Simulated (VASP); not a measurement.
Write the native input for VASP 6.6.1 that does the following.

| Item | Value |
| --- | --- |
| Task | single point |
| Functional | r2SCAN |
| Potentials or basis | VASP PAW PBE potentials, release 64 (Ga_d, N) |
| Cutoff | 520 eV |
| k mesh | 10 × 10 × 2 |
| Occupations | gaussian, width 0.05 eV |
| Spin | no spin polarisation |
| Dipole correction | no |
| Further INCAR settings | ALGO = Normal; EDIFF = 1e-06; NBANDS = 66 |

The system is GaN.

```
CELL_PARAMETERS angstrom
2.25350 -2.25350 0.00000
2.25350 0.00000 -2.25350
12.01882 7.51159 7.51159
ATOMIC_POSITIONS crystal
Ga 0.62502 0.62502 0.06247
Ga 0.40277 0.40277 0.89580
Ga 0.18057 0.18057 0.22913
Ga 0.29167 0.29167 0.56247
Ga 0.73612 0.73612 0.39580
Ga 0.84722 0.84722 0.72913
N 0.37501 0.37501 0.43747
N 0.81946 0.81946 0.27080
N 0.93056 0.93056 0.60413
N 0.04166 0.04166 0.93747
N 0.48611 0.48611 0.77080
N 0.26391 0.26391 0.10413
```

These files were run (other wordings do the same):

POSCAR

```
GaN
1.0
    2.2535006075     -2.2535006075      0.0000000000
    2.2535006075      0.0000000000     -2.2535006075
   12.0188201400      7.5115935750      7.5115935750
Ga N
6 6
Direct
    0.6250201400      0.6250201400      0.0624666667
   -0.5972298600     -0.5972298600      0.8958000000
    0.1805701400      0.1805701400      0.2291333333
    0.2916701400      0.2916701400      0.5624666667
   -0.2638798600     -0.2638798600      0.3958000000
   -0.1527798600     -0.1527798600      0.7291333333
    0.3750076400      0.3750076400      0.4374666667
    0.8194576400      0.8194576400      0.2708000000
   -0.0694423600     -0.0694423600      0.6041333333
    0.0416576400      0.0416576400      0.9374666667
   -0.5138923600     -0.5138923600      0.7708000000
    0.2639076400      0.2639076400      0.1041333333
```

INCAR.step1

```
ALGO = Normal
EDIFF = 1E-4
ENCUT = 520
GGA = PE
ISMEAR = 0
LASPH = True
LCHARG = False
LREAL = False
LWAVE = True
NBANDS = 66
NELM = 60
PREC = Accurate
SIGMA = 0.05
```

INCAR.step2

```
ALGO = Normal
EDIFF = 1E-6
ENCUT = 520
ISIF = 2
ISMEAR = 0
ISTART = 1
LASPH = True
LCHARG = False
LMIXTAU = True
LREAL = False
LWAVE = False
METAGGA = R2SCAN
NBANDS = 66
NELM = 60
PREC = Accurate
SIGMA = 0.05
```

KPOINTS

```
k-points
0
Gamma
  10 10 2
```

Potentials or basis: VASP PAW PBE potentials, release 64 (Ga_d, N).

The run is started by

```bash
$ cat potpaw_PBE.64/Ga_d/POTCAR potpaw_PBE.64/N/POTCAR > POTCAR
$ cp INCAR.step1 INCAR
$ mpirun -np 1 vasp_std > vasp.out
$ cp INCAR.step2 INCAR
$ mpirun -np 1 vasp_std > vasp.out
```

Results of the run:

* Pressure: -1.8 GPa
* Largest force: 0.830 eV/Å
* Band gap on the k mesh: 1.72 eV

Caveat: the PAW data sets were made with another functional, which shifts forces and pressure a little.

It took 15 min on 1 thread of Intel(R) Xeon(R) 6975P-C (Granite Rapids), on a shared host, peak memory 0.52 GiB.
